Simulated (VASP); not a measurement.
Here is a VASP 6.6.1 calculation.

INCAR

```
SYSTEM = Co
PREC = Accurate
ENCUT = 690
EDIFF = 1E-6
ISMEAR = 0
SIGMA = 0.1
LREAL = .FALSE.
LASPH = .TRUE.
NELM = 120
ALGO = Normal
ISIF = 2
LWAVE = .FALSE.
LCHARG = .FALSE.
GGA = PS
NBANDS = 14
GGA_COMPAT = .FALSE.
```

The input KPOINTS:

```
regular mesh
0
G
  28 28 28
  0 0 0
```

The input POSCAR:

```
Co
1.0
   -1.3616542872      1.3616542872      1.3616542872
    1.3616542872     -1.3616542872      1.3616542872
    1.3616542872      1.3616542872     -1.3616542872
Co
1
Direct
    0.0000000000      0.0000000000      0.0000000000
```

Potentials or basis: VASP PAW PBE potentials, release 64 (Co_sv).

Launch:

```sh
$ cat potpaw_PBE.64/Co_sv/POTCAR > POTCAR
$ mpirun -np 1 vasp_std > vasp.out
```

Task: Estimate the pressure.

Result: -1.0 GPa.

Task: What does it give for the band gap on the k mesh?

Result: Zero (an odd number of electrons rules out a gap without spin polarisation).

Caveat: the PAW data sets were made with another functional, which shifts forces and pressure a little; the run has no spin polarisation. Spin polarisation is off, so any magnetic state and its effect on volume and gap are missing.

Time and hardware: the PBEsol single point behind this took 65 s of wall time on one MPI rank of Intel Xeon Platinum 8488C (Sapphire Rapids). The host was shared, so the time is rough.
